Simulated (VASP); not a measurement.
# Mg16HO16 (a cell with a defect) in VASP: single point with PBE

Aim: the single point of Mg16HO16 (a cell with a defect) with PBE.

All numbers are computed with VASP 6.6.1; they aren't measurements. Logs are shortened: lines on timing, memory, paths and dates and some standing lists are left out, and cuts for length are marked.

## (1) The cell of the first run

The cell holds a defect, 33 atoms: a = 7.369 Å, b = 7.369 Å, c = 7.369 Å, α = 109.47°, β = 109.47°, γ = 109.47°.

## (2) Single point, PBE

INCAR reads:

```
PREC     = Accurate       # precision mode
ENCUT    = 520            # plane-wave cutoff, eV
EDIFF    = 1E-6           # SCF threshold, eV
ISMEAR   = -1             # smearing method
SIGMA    = 0.01           # smearing width, eV
LREAL    = Auto         
LASPH    = T              # aspherical terms in the spheres
NELM     = 120            # most SCF steps
ALGO     = Normal         # electronic algorithm
ISIF     = 2              # what is computed and relaxed
LWAVE    = F              # write WAVECAR
LCHARG   = F              # write CHGCAR
GGA      = PE             # functional
NBANDS   = 86             # bands
NELECT   = 128.0        
GGA_COMPAT= F
```

KPOINTS reads:

```
Automatic mesh
0
Gamma
  1 1 1
  0.25 0.25 0.25
```

POSCAR reads:

```
Mg16HO16
1.0
   -4.2543812300      4.2543812300      4.2543812300
    4.2543812300     -4.2543812300      4.2543812300
    4.2543812300      4.2543812300     -4.2543812300
Mg O H
16 16 1
Direct
    0.0010627867      0.0015435852     -0.0000351402
    0.0075709012      0.2574538907      0.7543152168
    0.0014749501      0.5037320081      0.5020915815
    0.0075017960      0.7558112041      0.2556654990
    0.2546521906      0.0037544825      0.7511721041
    0.2494950364      0.2480652163      0.5027109430
    0.2495277086      0.5042694540      0.2464669815
    0.2545834380      0.7527332006      0.0021556601
    0.5028560875      0.0047424053      0.5021474063
    0.4969592253      0.2377839327      0.2362553908
    0.5029417639      0.5037280122      0.0032712160
    0.5046476524      0.7602588544      0.7587299599
    0.7550794878      0.0068832571      0.2503203033
    0.7550539847      0.2519842351      0.0052307254
    0.7669716990      0.4980705502      0.7818558846
    0.7673238066      0.7838830889      0.4966255692
    0.0089557089      0.0097498315      0.5024905819
    0.0078578995      0.2559866973      0.2543485037
    0.0088140902      0.5040899920      0.0080941265
   -0.0146407895      0.7441889499      0.7425493460
    0.2534752862      0.0037260413      0.2504981200
    0.2534674120      0.2521471260      0.0021866870
    0.2551218241      0.5049575682      0.7513044382
    0.2551315788      0.7528349781      0.5033133808
    0.5020887609      0.0015506368     -0.0000298516
    0.5044946336      0.2540262477      0.7540501959
    0.5075364391      0.5046386029      0.5035306862
    0.5044540872      0.7554727295      0.2525076955
    0.7535053458      0.0041662933      0.7506273715
    0.7511637597      0.2562191635      0.5037797236
    0.7511183947      0.5053887707      0.2547626650
    0.7535447170      0.7522833115      0.0027389412
    0.6621848978      0.5431645344      0.5412707220
```

Potentials or basis: VASP PAW PBE potentials, release 64 (Mg, O, H).

On the command line:

```
$ cat potpaw_PBE.64/Mg/POTCAR potpaw_PBE.64/O/POTCAR potpaw_PBE.64/H/POTCAR > POTCAR
$ mpirun -np 1 vasp_std > vasp.out
```

OUTCAR:

```text
PREC = Accurate
   ENCUT = 520
   EDIFF = 1E-6
   ISMEAR = -1
   LREAL = Auto
   LASPH = T
   NELM = 120
   ISIF = 2
   GGA = PE
   NELECT = 128.0

 ion  position               nearest neighbor table
   1  0.001  0.002  1.000-  29 2.13  20 2.13  32 2.13  21 2.13  22 2.13  18 2.14  10 2.99  13 2.99
                            14 2.99  12 2.99   4 3.02   2 3.02   8 3.02   5 3.02   7 3.02   6 3.03
   2  0.008  0.257  0.754-  23 2.12  22 2.12  19 2.12  17 2.13  29 2.14  30 2.15  16 2.85  15 2.90
                             7 2.96   6 2.97   8 2.98  11 2.98   3 3.00   5 3.01   1 3.02  14 3.03
   3  0.001  0.504  0.502-  20 2.12  31 2.12  30 2.13  24 2.13  23 2.13  18 2.14  13 2.99  14 2.99
                             2 3.00   4 3.00   5 3.01   8 3.01  12 3.03   7 3.03   6 3.03  10 3.04
   4  0.008  0.756  0.256-  24 2.12  21 2.12  17 2.12  19 2.13  32 2.14  31 2.15  15 2.85  16 2.90
                             6 2.96   7 2.97   9 2.98   5 2.98   3 3.00   8 3.01   1 3.02  13 3.03
   5  0.255  0.004  0.751-  26 2.12  25 2.12  24 2.12  17 2.13  22 2.13  20 2.21  10 2.92  16 2.94
                             6 2.96  12 2.97   4 2.98   9 2.99  11 3.01   3 3.01  14 3.01   2 3.01
   6  0.249  0.248  0.503-  17 2.04  18 2.12  23 2.13  26 2.13  21 2.13  27 2.19   4 2.96   5 2.96
                             2 2.97  13 2.98   9 2.99  11 3.01   1 3.03   3 3.03  12 3.08   7 3.08
   7  0.250  0.504  0.246-  19 2.04  18 2.12  24 2.13  28 2.13  22 2.13  27 2.19   2 2.96   8 2.96
                             4 2.97  14 2.98  11 2.99   9 3.01   1 3.02   3 3.03  12 3.08   6 3.08
   8  0.255  0.753  0.002-  28 2.12  25 2.12  23 2.12  19 2.13  21 2.13  20 2.21  10 2.92  15 2.94
                             7 2.96  12 2.97   2 2.98  11 2.99   9 3.01   3 3.01  13 3.01   4 3.01
   9  0.503  0.005  0.502-  30 2.12  26 2.13  29 2.13  21 2.13  28 2.13  24 2.13  16 2.93  15 2.98
[... 10 lines left out ...]
                            13 2.95  12 2.96   7 2.98   1 2.99   3 2.99   5 3.01   9 3.03   2 3.03
  15  0.767  0.498  0.782-  33 1.87  19 1.97  26 2.05  32 2.09  30 2.16  20 2.16  27 2.32  14 2.83
                             4 2.85   2 2.90  11 2.93   8 2.94   9 2.98   1 3.04   3 3.10   6 3.12
  16  0.767  0.784  0.497-  33 1.87  17 1.97  28 2.05  29 2.09  31 2.16  20 2.16  27 2.33  13 2.82
                             2 2.85   4 2.90   9 2.93   5 2.94  11 2.98   1 3.04   3 3.10   7 3.12
  17  0.009  0.010  0.502-  16 1.97   6 2.04   4 2.12   5 2.13   2 2.13  13 2.14
  18  0.008  0.256  0.254-  13 2.12  14 2.12   7 2.12   6 2.12   3 2.14   1 2.14
  19  0.009  0.504  0.008-  15 1.97   7 2.04   2 2.12   8 2.13   4 2.13  14 2.14
  20  0.985  0.744  0.743-   3 2.12   1 2.13  16 2.16  15 2.16   5 2.21   8 2.21
  21  0.253  0.004  0.250-  10 2.09   4 2.12   9 2.13   8 2.13   6 2.13   1 2.13
  22  0.253  0.252  0.002-  10 2.10   2 2.12  11 2.13   7 2.13   5 2.13   1 2.13
  23  0.255  0.505  0.751-  12 2.12   2 2.12   8 2.12   6 2.13  11 2.13   3 2.13
  24  0.255  0.753  0.503-  12 2.12   4 2.12   5 2.12   7 2.13   9 2.13   3 2.13
  25  0.502  0.002  1.000-  10 2.03  12 2.06  13 2.12  14 2.12   5 2.12   8 2.12
  26  0.504  0.254  0.754-  15 2.05   5 2.12   9 2.13   6 2.13  11 2.13  14 2.14
  27  0.508  0.505  0.504-  33 0.99  12 2.19   6 2.19   7 2.19  10 2.23  15 2.32  16 2.33
  28  0.504  0.755  0.253-  16 2.05   8 2.12  11 2.13   7 2.13   9 2.13  13 2.15
  29  0.754  0.004  0.751-  16 2.09   1 2.13   9 2.13  14 2.13  12 2.13   2 2.14
  30  0.751  0.256  0.504-   9 2.12   3 2.13  10 2.15   2 2.15  13 2.16  15 2.16
  31  0.751  0.505  0.255-  11 2.12   3 2.12  10 2.15   4 2.15  14 2.16  16 2.16
  32  0.754  0.752  0.003-  15 2.09   1 2.13  11 2.13  13 2.13  12 2.13   4 2.14
  33  0.662  0.543  0.541-  27 0.99  16 1.87  15 1.87  10 2.14

  LATTYP: Found a body centered cubic cell.
 ALAT       =     8.5087624600

  Lattice vectors:

 A1 = (  -4.2543812300,   4.2543812300,   4.2543812300)
 A2 = (   4.2543812300,  -4.2543812300,   4.2543812300)
 A3 = (   4.2543812300,   4.2543812300,  -4.2543812300)

Analysis of symmetry for initial positions (statically):
=====================================================================
 Subroutine PRICEL returns:
 Original cell was already a primitive cell.

 Routine SETGRP: Setting up the symmetry group for a
 body centered cubic supercell.

 Subroutine GETGRP returns: Found  1 space group operations
 (whereof  1 operations were pure point group operations)
 out of a pool of 48 trial point group operations.

The static configuration has the point symmetry C_1 .

Analysis of symmetry for dynamics (positions and initial velocities):
=====================================================================
 Subroutine PRICEL returns:
 Original cell was already a primitive cell.

 Routine SETGRP: Setting up the symmetry group for a
 body centered cubic supercell.

 Subroutine GETGRP returns: Found  1 space group operations
 (whereof  1 operations were pure point group operations)
 out of a pool of 48 trial point group operations.

[... 98 lines left out ...]

 Generating k-lattice:

  Cartesian coordinates                     Fractional coordinates (reciprocal lattice)
     0.000000000  0.117525904  0.117525904     1.000000000  0.000000000  0.000000000
     0.117525904  0.000000000  0.117525904     0.000000000  1.000000000  0.000000000
     0.117525904  0.117525904  0.000000000     0.000000000  0.000000000  1.000000000

  Length of vectors
     0.166206727  0.166206727  0.166206727

  Shift w.r.t. Gamma in fractional coordinates (k-lattice)
     0.250000000  0.250000000  0.250000000

 Subroutine IBZKPT returns following result:
 ===========================================

 Found      1 irreducible k-points:

 Following reciprocal coordinates:
            Coordinates               Weight
  0.250000  0.250000  0.250000      2.000000
   k-points           NKPTS =      1   k-points in BZ     NKDIM =      1   number of bands    NBANDS=     86
   number of dos      NEDOS =    301   number of ions     NIONS =     33
   total plane-waves  NPLWV = 175616
   dimension x,y,z NGX =    56 NGY =   56 NGZ =   56
   dimension x,y,z NGXF=   112 NGYF=  112 NGZF=  112
   ions per type =              16  16   1
   NGX,Y,Z   is equivalent  to a cutoff of  12.63, 12.63, 12.63 a.u.
   NGXF,Y,Z  is equivalent  to a cutoff of  25.27, 25.27, 25.27 a.u.
 SYSTEM =  unknown system
   PREC   = accura    normal or accurate (medium, high low for compatibility)
   ISTART =      0    job   : 0-new  1-cont  2-samecut
   ICHARG =      2    charge: 1-file 2-atom 10-const
   ISPIN  =      1    spin polarized calculation?
   LNONCOLLINEAR =      F non collinear calculations
   LSORBIT =      F    spin-orbit coupling
   LASPH  =      T    aspherical Exc in radial PAW
   ENCUT  =  520.0 eV  38.22 Ry    6.18 a.u.  13.70 13.70 13.70*2*pi/ulx,y,z
   NELM   =    120;   NELMIN=  2; NELMDL= -5     # of ELM steps
   EDIFF  = 0.1E-05   stopping-criterion for ELM
   LREAL  =      T    real-space projection
   EDIFFG = 0.1E-04   stopping-criterion for IOM
   NSW    =      0    number of steps for IOM
   IBRION =     -1    ionic relax: 0-MD 1-quasi-New 2-CG
   NFREE  =      0    steps in history (QN), initial steepest desc. (CG)
   ISIF   =      2    stress and relaxation
   ISYM   =      2    0-nonsym 1-usesym 2-fastsym
   POTIM  = 0.5000    time-step for ionic-motion
   TEBEG  =    0.0;   TEEND  =   0.0 temperature during run
   PSTRESS=    0.0 pullay stress
   NELECT =     128.0000    total number of electrons
   NUPDOWN=      -1.0000    fix difference up-down
   EMIN   =  10.00;   EMAX   =-10.00  energy-range for DOS
   EFERMI =   0.00;   METHOD = LEGACY
   ISMEAR =    -1;   SIGMA  =   0.01  broadening in eV -4-tet -1-fermi 0-gaus
   EFERMI_NEDOS =   21; number of points for ismear=-14 and -15
   IALGO  =     38    algorithm
   IMIX   =      4    mixing-type and parameters
     AMIX     =   0.40;   BMIX     =  1.00
     AMIX_MAG =   1.60;   BMIX_MAG =  1.00
  volume/ion in A,a.u.               =       9.33        62.99
  Fermi-wavevector in a.u.,A,eV,Ry     =   1.221673  2.308628 20.306500  1.492486
  Thomas-Fermi vector in A             =   2.356847
   LORBIT       =      0    0 simple, 1 ext, 2 COOP (PROOUT), +10 PAW based schemes
   GGA     = PE    functional components
   LHFCALC =     F    Hartree Fock is set to
   AEXX    =    0.0000 exact exchange contribution
   IVDW    =     0    specifies the selected vdW correction
   LEPSILON=     F    determine dielectric tensor
   LRPA    =     F    only Hartree local field effects (RPA)
 non-spin polarized calculation
  energy-cutoff  :      520.00
  volume of cell :      308.01
 maximum number of plane-waves:      8280
 NGX is ok and might be reduce to    54

 number of electron     127.9999998 magnetization

 Free energy of the ion-electron system (eV)
  ---------------------------------------------------
  ext. energy  EPLUGINS =         0.00000000
  ---------------------------------------------------
  free energy    TOTEN  =      -197.43032315 eV

  energy without entropy =     -197.43032315  energy(sigma->0) =     -197.43032315

 E-fermi :   3.0632     XC(G=0): -10.9222

 val. band max:        2.7669968079   @ k =   0.2500   0.2500   0.2500
 cond. band min:       9.1471202894   @ k =   0.2500   0.2500   0.2500
 fundamental gap:      6.3801234815
 Fermi energy:         3.0631820312

 k-point     1 :       0.2500    0.2500    0.2500
  band No.  band energies     occupation
      1     -16.5326      2.00000
      2     -13.5533      2.00000
      3     -13.5430      2.00000
      4     -13.5048      2.00000
      5     -13.2104      2.00000
      6     -12.9001      2.00000
[... 68 lines left out ...]
     75      12.5065      0.00000
     76      12.5178      0.00000
 [bands above 76 left out]

------------------------ aborting loop because EDIFF is reached ----------------------------------------

  FORCE on cell =-STRESS in cart. coord.  units (eV):
  Direction    XX          YY          ZZ          XY          YZ          ZX
  --------------------------------------------------------------------------------------
  -------------------------------------------------------------------------------------
  Total       -6.1041247     -4.0415940     -3.9759122      0.9577293     -3.3827075      0.9709946
  in kB      -31.7515389    -21.0229698    -20.6813156      4.9817756    -17.5956709      5.0507769
  external PRESSURE =     -24.4852748 kB  Pullay stress =       0.0000000 kB

 VOLUME and BASIS-vectors are now :
 -----------------------------------------------------------------------------
  energy-cutoff  :      520.00
  volume of cell :      308.01
      direct lattice vectors                 reciprocal lattice vectors
    -4.254381230  4.254381230  4.254381230     0.000000000  0.117525904  0.117525904
     4.254381230 -4.254381230  4.254381230     0.117525904  0.000000000  0.117525904
     4.254381230  4.254381230 -4.254381230     0.117525904  0.117525904  0.000000000

 POSITION                                       TOTAL-FORCE (eV/Angst)
 -----------------------------------------------------------------------------------
      4.25628      4.25219     -4.24314        -0.000905      0.005044      0.005070
      4.27224      2.14605     -2.08163         0.001046      0.009720      0.001451
      4.27288     -0.00070      0.01325         0.003103      0.006617      0.003031
      4.27129     -2.09589      2.15973         0.005632      0.004460      0.010692
      2.12836      4.26319     -2.09641         0.006058      0.002622      0.000024
      2.13264      2.14481     -0.02191        -0.002978      0.003173     -0.002934
[... 25 lines left out ...]
      0.00629      0.01702      6.39471        -0.005082     -0.005054      0.006997
      1.79641      2.80913      2.82524        -0.138375     -0.031189     -0.038314
 -----------------------------------------------------------------------------------
    total drift:                               -0.003813      0.001874     -0.009363

  FREE ENERGIE OF THE ION-ELECTRON SYSTEM (eV)
  ---------------------------------------------------
  free  energy   TOTEN  =      -197.4303231473 eV

  energy  without entropy=     -197.4303231473  energy(sigma->0) =     -197.43032315
```

Run time: 2.9 min. Hardware: 1 thread of Intel Xeon 8481C, shared host; peak memory 0.41 GiB.

What came out:

- Free energy: -197.4303 eV
- Largest force: 0.188 eV/Å

Forces in eV/Å, atoms in the order of the input:
```
Mg  -0.001  0.005  0.005
Mg   0.001  0.010  0.001
Mg   0.003  0.007  0.003
Mg   0.006  0.004  0.011
Mg   0.006  0.003  0.000
Mg  -0.003  0.003 -0.003
Mg   0.001 -0.002  0.001
Mg   0.005  0.001  0.003
Mg   0.002  0.003  0.004
Mg  -0.035 -0.014 -0.015
Mg   0.005  0.000  0.000
Mg   0.014 -0.001  0.000
Mg  -0.002  0.009  0.000
Mg  -0.005  0.001  0.005
Mg   0.017  0.028  0.022
Mg   0.013  0.023  0.015
O    0.005  0.005  0.013
O    0.007  0.001  0.000
O    0.001  0.012  0.003
O   -0.009  0.029  0.029
O    0.007  0.011 -0.002
O    0.005  0.001  0.010
O   -0.001  0.005  0.005
O    0.001  0.004  0.004
O   -0.008  0.011  0.009
O    0.006  0.000  0.012
O    0.043 -0.140 -0.118
O    0.007  0.007  0.006
O    0.000  0.007 -0.001
O    0.026 -0.014  0.021
O    0.027  0.021 -0.012
O   -0.005 -0.005  0.007
H   -0.138 -0.031 -0.038
```

Caveat: the k points lie up to 1.04 Å⁻¹ apart, too coarse for converged energies, forces and pressures; the cell carries a net charge on a neutralising background, which shifts energy and pressure; the cell is charged against a uniform background, so pressure and absolute levels hang on convention.
